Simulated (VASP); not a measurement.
Set up this calculation in VASP 6.6.1, as the native input.

| Quantity | Value |
| --- | --- |
| Task | single point |
| Functional | HSE06 |
| Potentials or basis | VASP PAW PBE potentials, release 64 (Hf_pv, O, Te) |
| Cutoff | 520 eV |
| k mesh | 6 × 6 × 1 |
| Occupations | gaussian, width 0.01 eV |
| Spin | no spin polarisation |
| Dipole correction | yes |
| Grid for exact exchange (PRECFOCK) | Normal |
| Further INCAR settings | ALGO = Normal; EDIFF = 1e-06; NBANDS = 18 |
| Share of exact exchange | 0.25 |
| Screening parameter | 0.2079 1/Å |

HfTeO, a slab with vacuum:

```
Hf O Te
1.0
     3.65275    0.00000    0.00000
    -1.82638    3.16338    0.00000
     0.00000    0.00000   30.31396
Hf O Te
1 1 1
Direct
  0.00000 0.00000 0.31058
  0.33333 0.66667 0.33332
  0.66667 0.33333 0.24678
```

This cell differs from its parent crystal: strain +3.0%.

These files were run (other wordings do the same):

POSCAR

```
HfTeO
1.0
    3.6527522866      0.0000000000      0.0000000000
   -1.8263761433      3.1633762739      0.0000000000
    0.0000000000      0.0000000000     30.3139584112
Hf O Te
1 1 1
Direct
    0.0000000000      0.0000000000      0.3105843396
    0.3333333333      0.6666666667      0.3333161934
    0.6666666667      0.3333333333      0.2467782637
```

INCAR.step1

```
  ALGO = Normal
  DIPOL = 0.5 0.5 0.297
  EDIFF = 1E-5
  ENCUT = 520
  GGA = PE
  GGA_COMPAT = F
  IDIPOL = 3
  ISIF = 2
  ISMEAR = 0
  LASPH = T
  LDIPOL = T
  LREAL = F
  LWAVE = T
  NBANDS = 18
  NELM = 120
  NELMDL = -8
  PREC = Accurate
  SIGMA = 0.01
```

INCAR.step2

```
  ALGO = Normal
  DIPOL = 0.5 0.5 0.297
  EDIFF = 1E-6
  ENCUT = 520
  GGA = PE
  GGA_COMPAT = F
  HFSCREEN = 0.2079
  IDIPOL = 3
  ISIF = 2
  ISMEAR = 0
  ISTART = 1
  LASPH = T
  LCHARG = T
  LDIPOL = T
  LELF = T
  LHFCALC = T
  LREAL = F
  LVACPOTAV = T
  LVHAR = T
  LWAVE = F
  NBANDS = 18
  NELM = 120
  PREC = Accurate
  PRECFOCK = Normal
  SIGMA = 0.01
```

KPOINTS

```
k-points
0
Gamma
  6 6 1
```

Potentials or basis: VASP PAW PBE potentials, release 64 (Hf_pv, O, Te).

The run is started by

```sh
$ cat potpaw_PBE.64/Hf_pv/POTCAR potpaw_PBE.64/O/POTCAR potpaw_PBE.64/Te/POTCAR > POTCAR
$ cp INCAR.step1 INCAR
$ mpirun -np 1 vasp_std > vasp.out
$ cp INCAR.step2 INCAR
$ mpirun -np 1 vasp_std > vasp.out
```

Results of the run:

| Item | Value |
| --- | --- |
| Largest force | 0.234 eV/Å |
| Band gap on the k mesh | 1.01 eV (least direct gap 1.35 eV) |

Caveat: the cell differs from its parent crystal (strain +3.0%); the PAW data sets were made with another functional, which shifts forces and pressure a little; spin-orbit coupling is left out, which moves the levels of the heavy elements.

Wall time 64 min on 1 thread of Intel Xeon 8259CL, on a shared host, peak memory 0.68 GiB.
